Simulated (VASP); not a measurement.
Wanted: the native input for a VASP 6.6.1 run.

```
Task                   : single point
Functional             : PBE
Potentials or basis    : VASP PAW PBE potentials, release 64 (Pm, Se)
Cutoff                 : 520 eV
k mesh                 : 10 × 10 × 6
Occupations            : gaussian, width 0.05 eV
Spin                   : collinear spin, ferromagnetic start
Starting moments       : [4.39, 0.0, 0.0] μB
Dipole correction      : no
Further INCAR settings : ALGO = Normal; EDIFF = 1e-06; NBANDS = 24
```

The structure of PmSe2 lies in POSCAR:

```
PmSe2
1.0
    4.2951466609      0.0000000000      0.0000000000
   -2.1475733304      3.7197061214      0.0000000000
    0.0000000000      0.0000000000      6.4121230199
Pm Se
1 2
Direct
    0.0000000000      0.0000000000      0.0000000000
    0.3333333333      0.6666666667      0.2289041755
    0.6666666667      0.3333333333      0.7710958245
```

The input as run:

INCAR

```
  PREC = Accurate
  ENCUT = 520
  EDIFF = 1E-6
  ISMEAR = 0
  SIGMA = 0.05
  LREAL = False
  LASPH = True
  NELM = 150
  ALGO = Normal
  ISIF = 2
  LWAVE = False
  LCHARG = False
  ISPIN = 2
  MAGMOM = 4.39 0 0
  LORBIT = 11
  LMAXMIX = 6
  GGA = PE
  NBANDS = 24
```

KPOINTS

```
regular mesh
0
Gamma
  10 10 6
```

Potentials or basis: VASP PAW PBE potentials, release 64 (Pm, Se).

Launch:

```bash
$ cat potpaw_PBE.64/Pm/POTCAR potpaw_PBE.64/Se/POTCAR > POTCAR
$ mpirun -np 1 vasp_std > vasp.out
```

It gave:

```json
{
 "Pressure": "0.1 GPa",
 "Largest force": "0.028 eV/Å",
 "Net moment": "3.10 μB per cell",
 "Site moments": "Pm +3.97; Se -0.32 μB",
 "Valence electrons inside the program's atomic spheres": "Pm 12.26; Se 3.83"
}
```

Caveat: the magnetic or orbital state may not be the lowest; this functional lacks dispersion, which binds layers or chains, so the pressure and a relaxed spacing across them are unreliable.

Wall time 16 min on 1 thread of Intel(R) Xeon(R) Platinum 8259CL CPU @ 2.50GHz (Skylake/Cascade Lake) (shared host), peak memory 0.47 GiB.
